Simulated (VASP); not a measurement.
Wanted: the native input for a VASP 6.6.1 run.

```yaml
Task: single point
Functional: PBE
Potentials_or_basis: VASP PAW PBE potentials, release 64 (W_sv, C)
Cutoff: 600 eV
k_mesh: 15 × 15 × 14
Occupations: methfessel-paxton, width 0.1 eV
Spin: no spin polarisation
Dipole_correction: no
Further_INCAR_settings: ALGO = Normal; EDIFF = 1e-06; NBANDS = 16
```

The structure of WC lies in POSCAR:

```
WC
1.0
    2.9220740598      0.0000000000      0.0000000000
   -1.4610370299      2.5305903675      0.0000000000
    0.0000000000      0.0000000000      2.8463241187
W C
1 1
Direct
    0.0000000000      0.0000000000      0.0000000000
    0.6666666667      0.3333333333      0.5000000000
```

The input as run:

INCAR

```
PREC = Accurate ; ENCUT = 600
EDIFF = 1E-6 ; ISMEAR = 1
SIGMA = 0.1 ; LREAL = F
LASPH = T ; NELM = 120
ALGO = Normal ; ISIF = 2
LWAVE = F ; LCHARG = F
GGA = PE ; NBANDS = 16
GGA_COMPAT = F
```

KPOINTS

```
regular mesh
0
Gamma
  15 15 14
```

Potentials or basis: VASP PAW PBE potentials, release 64 (W_sv, C).

Command:

```sh
$ cat potpaw_PBE.64/W_sv/POTCAR potpaw_PBE.64/C/POTCAR > POTCAR
$ mpirun -np 1 vasp_std > vasp.out
```

It gave:

```
Pressure               : 0.9 GPa
Band gap on the k mesh : zero (bands 9 and 10 overlap by 1.20 eV)
```

Caveat: spin-orbit coupling is left out, which moves the levels of the heavy elements.

Run time: 39 s on 1 thread of Intel Xeon 8481C, with other jobs on the host, peak memory 0.21 GiB.
